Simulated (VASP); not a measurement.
# Ru (P6/mmm) in VASP: further runs, part 2 of 2

VASP 6.6.1.

## (3) Single point, PBE

The input, INCAR:

```
PREC     = Accurate       # precision mode
ENCUT    = 520            # plane-wave cutoff, eV
EDIFF    = 1E-7           # SCF threshold, eV
ISMEAR   = 0              # smearing method
SIGMA    = 0.1            # smearing width, eV
LREAL    = False          # projectors in reciprocal space
LASPH    = True           # aspherical terms in the spheres
NELM     = 100            # most SCF steps
ALGO     = Fast           # electronic algorithm
ISIF     = 2              # what is computed and relaxed
LWAVE    = False          # write WAVECAR
LCHARG   = False          # write CHGCAR
GGA      = PE             # functional
NBANDS   = 51             # bands
```

The input, KPOINTS:

```
Automatic mesh
0
Gamma
  12 12 6
```

The input, POSCAR:

```
Ru
1.0
    2.1342321635     -3.6965985423      0.0000000000
   -4.2684643270      0.0000000000      0.0000000000
    0.0000000000      0.0000000000     -5.3639323747
Ru
6
Direct
    1.0000000000      0.0000000000      0.5000000000
    1.0000000000      0.0000000000      0.0000000000
    0.3333333333      0.6666666667      0.2500000000
    0.3333333333      0.6666666667      0.7500000000
    0.6666666667      0.3333333333      0.2500000000
    0.6666666667      0.3333333333      0.7500000000
```

Potentials or basis: VASP PAW PBE potentials, release 64 (Ru_pv).

Run with:

```console
> cat potpaw_PBE.64/Ru_pv/POTCAR > POTCAR
> mpirun -np 1 vasp_std > vasp.out
```

OUTCAR:

```text
PREC = Accurate
   ENCUT = 520
   EDIFF = 1E-7
   ISMEAR = 0
   LREAL = False
   LASPH = True
   NELM = 100
   ISIF = 2
   GGA = PE

 ion  position               nearest neighbor table
   1  0.000  0.000  0.500-   2 2.68   2 2.68   4 2.81   5 2.81   6 2.81   3 2.81   5 2.81   6 2.81
                             3 2.81   4 2.81   5 2.81   6 2.81   3 2.81   4 2.81
   2  0.000  0.000  0.000-   1 2.68   1 2.68   4 2.81   5 2.81   6 2.81   3 2.81   5 2.81   6 2.81
                             3 2.81   4 2.81   5 2.81   6 2.81   3 2.81   4 2.81
   3  0.333  0.667  0.250-   5 2.46   5 2.46   5 2.46   4 2.68   4 2.68   1 2.81   2 2.81   2 2.81
                             1 2.81   2 2.81   1 2.81
   4  0.333  0.667  0.750-   6 2.46   6 2.46   6 2.46   3 2.68   3 2.68   1 2.81   2 2.81   2 2.81
                             1 2.81   2 2.81   1 2.81
   5  0.667  0.333  0.250-   3 2.46   3 2.46   3 2.46   6 2.68   6 2.68   1 2.81   2 2.81   1 2.81
                             2 2.81   1 2.81   2 2.81
   6  0.667  0.333  0.750-   4 2.46   4 2.46   4 2.46   5 2.68   5 2.68   1 2.81   2 2.81   1 2.81
                             2 2.81   1 2.81   2 2.81
[... 7 lines left out ...]
 A1 = (   2.1342321635,  -3.6965985423,   0.0000000000)
 A2 = (  -4.2684643270,   0.0000000000,   0.0000000000)
 A3 = (   0.0000000000,   0.0000000000,  -5.3639323747)

Analysis of symmetry for initial positions (statically):
=====================================================================
 Subroutine PRICEL returns following result:

  LATTYP: Found a hexagonal cell.
 ALAT       =     4.2684643270
 C/A-ratio  =     0.6283210967

  Lattice vectors:

 A1 = (   2.1342321635,  -3.6965985423,   0.0000000000)
 A2 = (  -4.2684643270,   0.0000000000,   0.0000000000)
 A3 = (   0.0000000000,   0.0000000000,  -2.6819661874)

   2 primitive cells build up your supercell.

 Routine SETGRP: Setting up the symmetry group for a
 hexagonal supercell.

 Subroutine GETGRP returns: Found 24 space group operations
 (whereof 24 operations were pure point group operations)
 out of a pool of 24 trial point group operations.

The static configuration has the point symmetry D_6h.

Analysis of symmetry for dynamics (positions and initial velocities):
=====================================================================
 Subroutine PRICEL returns following result:

  LATTYP: Found a hexagonal cell.
 ALAT       =     4.2684643270
 C/A-ratio  =     0.6283210967

  Lattice vectors:

 A1 = (   2.1342321635,  -3.6965985423,   0.0000000000)
 A2 = (  -4.2684643270,   0.0000000000,   0.0000000000)
 A3 = (   0.0000000000,   0.0000000000,  -2.6819661874)

   2 primitive cells build up your supercell.

 Routine SETGRP: Setting up the symmetry group for a
 hexagonal supercell.

 Subroutine GETGRP returns: Found 24 space group operations
 (whereof 24 operations were pure point group operations)
 out of a pool of 24 trial point group operations.

The dynamic configuration has the point symmetry D_6h.

 Subroutine INISYM returns: Found 24 space group operations
 (whereof 24 operations are pure point group operations),
 and found     2 'primitive' translations

----------------------------------------------------------------------------------------

                                     Primitive cell

[... 52 lines left out ...]
  0.250000  0.000000  0.000000      6.000000
  0.333333  0.000000  0.000000      6.000000
  0.416667  0.000000  0.000000      6.000000
[... 16 lines left out ...]
  0.250000  0.000000  0.166667     12.000000
  0.333333  0.000000  0.166667     12.000000
 [... further k-points ...]
   k-points           NKPTS =     76   k-points in BZ     NKDIM =     76   number of bands    NBANDS=     51
   number of dos      NEDOS =    301   number of ions     NIONS =      6
   total plane-waves  NPLWV =  40960
   dimension x,y,z NGX =    32 NGY =   32 NGZ =   40
   dimension x,y,z NGXF=    64 NGYF=   64 NGZF=   80
   ions per type =               6
   NGX,Y,Z   is equivalent  to a cutoff of  12.46, 12.46, 12.40 a.u.
   NGXF,Y,Z  is equivalent  to a cutoff of  24.93, 24.93, 24.79 a.u.
 SYSTEM =  unknown system
   PREC   = accura    normal or accurate (medium, high low for compatibility)
   ISTART =      0    job   : 0-new  1-cont  2-samecut
   ICHARG =      2    charge: 1-file 2-atom 10-const
   ISPIN  =      1    spin polarized calculation?
   LNONCOLLINEAR =      F non collinear calculations
   LSORBIT =      F    spin-orbit coupling
   LASPH  =      T    aspherical Exc in radial PAW
   ENCUT  =  520.0 eV  38.22 Ry    6.18 a.u.   7.94  7.94  9.97*2*pi/ulx,y,z
   NELM   =    100;   NELMIN=  2; NELMDL= -5     # of ELM steps
   EDIFF  = 0.1E-06   stopping-criterion for ELM
   LREAL  =      F    real-space projection
   EDIFFG = 0.1E-05   stopping-criterion for IOM
   NSW    =      0    number of steps for IOM
   IBRION =     -1    ionic relax: 0-MD 1-quasi-New 2-CG
   NFREE  =      0    steps in history (QN), initial steepest desc. (CG)
   ISIF   =      2    stress and relaxation
   ISYM   =      2    0-nonsym 1-usesym 2-fastsym
   POTIM  = 0.5000    time-step for ionic-motion
   TEBEG  =    0.0;   TEEND  =   0.0 temperature during run
   PSTRESS=    0.0 pullay stress
   NELECT =      84.0000    total number of electrons
   NUPDOWN=      -1.0000    fix difference up-down
   EMIN   =  10.00;   EMAX   =-10.00  energy-range for DOS
   EFERMI =   0.00;   METHOD = LEGACY
   ISMEAR =     0;   SIGMA  =   0.10  broadening in eV -4-tet -1-fermi 0-gaus
   EFERMI_NEDOS =   21; number of points for ismear=-14 and -15
   IALGO  =     68    algorithm
   IMIX   =      4    mixing-type and parameters
     AMIX     =   0.40;   BMIX     =  1.00
     AMIX_MAG =   1.60;   BMIX_MAG =  1.00
  volume/ion in A,a.u.               =      14.11        95.19
  Fermi-wavevector in a.u.,A,eV,Ry     =   1.632985  3.085894 36.281837  2.666640
  Thomas-Fermi vector in A             =   2.724865
   LORBIT       =      0    0 simple, 1 ext, 2 COOP (PROOUT), +10 PAW based schemes
   GGA     = PE    functional components
   LHFCALC =     F    Hartree Fock is set to
   AEXX    =    0.0000 exact exchange contribution
   IVDW    =     0    specifies the selected vdW correction
   LEPSILON=     F    determine dielectric tensor
   LRPA    =     F    only Hartree local field effects (RPA)
 non-spin polarized calculation
 RMM-DIIS sequential band-by-band and
 Gauss-broadening in eV      SIGMA  =   0.10
  energy-cutoff  :      520.00
  volume of cell :       84.64
 maximum number of plane-waves:      2304
 NGX is ok and might be reduce to    32

 number of electron      84.0000011 magnetization

 Free energy of the ion-electron system (eV)
  ---------------------------------------------------
  ext. energy  EPLUGINS =         0.00000000
  ---------------------------------------------------
  free energy    TOTEN  =       -53.87539412 eV

  energy without entropy =      -53.83754602  energy(sigma->0) =      -53.85647007

 E-fermi :  12.3517     XC(G=0): -13.8653

 val. band max:       12.3513569749   @ k =   0.1667   0.0000   0.3333
 cond. band min:      12.3542466458   @ k =   0.4167   0.1667   0.5000
 fundamental gap:      0.0028896709
 Fermi energy:        12.3517455849

 k-point     1 :       0.0000    0.0000    0.0000
  band No.  band energies     occupation
      1     -31.2282      2.00000
      2     -31.2282      2.00000
      3     -31.1600      2.00000
      4     -31.1600      2.00000
      5     -31.0875      2.00000
      6     -30.9310      2.00000
[... 1285 lines left out ...]
     50      14.4994      0.00000
     51      15.6546      0.00000

 [... further k-points ...]

------------------------ aborting loop because EDIFF is reached ----------------------------------------

  FORCE on cell =-STRESS in cart. coord.  units (eV):
  Direction    XX          YY          ZZ          XY          YZ          ZX
  --------------------------------------------------------------------------------------
  -------------------------------------------------------------------------------------
  Total        0.0131801      0.0131801     -0.0668785      0.0000000      0.0000000     -0.0000000
  in kB        0.2495010      0.2495010     -1.2660186      0.0000000      0.0000000     -0.0000000
  external PRESSURE =      -0.2556722 kB  Pullay stress =       0.0000000 kB

 VOLUME and BASIS-vectors are now :
 -----------------------------------------------------------------------------
  energy-cutoff  :      520.00
  volume of cell :       84.64
      direct lattice vectors                 reciprocal lattice vectors
     2.134232164 -3.696598542  0.000000000     0.000000000 -0.270518962  0.000000000
    -4.268464327  0.000000000  0.000000000    -0.234276293 -0.135259481  0.000000000
     0.000000000  0.000000000 -5.363932375     0.000000000  0.000000000 -0.186430389

 POSITION                                       TOTAL-FORCE (eV/Angst)
 -----------------------------------------------------------------------------------
      0.00000      0.00000     -2.68197        -0.000000     -0.000000     -0.000000
      0.00000      0.00000      0.00000        -0.000000     -0.000000     -0.000000
     -2.13423     -1.23220     -1.34098        -0.000000     -0.000000      0.000000
     -2.13423     -1.23220     -4.02295        -0.000000     -0.000000      0.000000
      0.00000     -2.46440     -1.34098         0.000000      0.000000     -0.000000
      0.00000     -2.46440     -4.02295        -0.000000      0.000000     -0.000000
 -----------------------------------------------------------------------------------
    total drift:                               -0.000000     -0.000000     -0.000000

  FREE ENERGIE OF THE ION-ELECTRON SYSTEM (eV)
  ---------------------------------------------------
  free  energy   TOTEN  =       -53.8753941156 eV

  energy  without entropy=      -53.8375460177  energy(sigma->0) =      -53.85647007
```

Wall time 2.3 min (1 thread of Intel Xeon 6975P-C (Granite Rapids), shared host); peak memory 0.34 GiB.

Results:

```
Free energy            : -53.8754 eV
Pressure               : 0.0 GPa
Band gap on the k mesh : zero (bands 42 and 43 overlap by 0.80 eV)
```

Stress tensor (GPa, compression positive):
```
 0.02  0.00  0.00
 0.00  0.02  0.00
 0.00  0.00 -0.13
```

Levels at points of the mesh, in eV from the Fermi level:
```tsv
k point	band 39	band 40	band 41	band 42	band 43	band 44	band 45	band 46
(0.00, 0.00, 0.00)	-1.42	-1.42	-1.31	-1.31	0.63	0.63	1.29	1.29
(0.50, 0.00, 0.00)	-0.77	-0.53	0.28	0.36	0.75	0.78	0.79	0.92
(0.00, 0.00, 0.50)	-1.01	-1.01	-1.01	-1.01	-0.08	-0.08	-0.08	-0.08
(0.50, 0.00, 0.50)	-1.39	-1.39	-0.33	-0.33	-0.18	-0.18	0.16	0.16
```
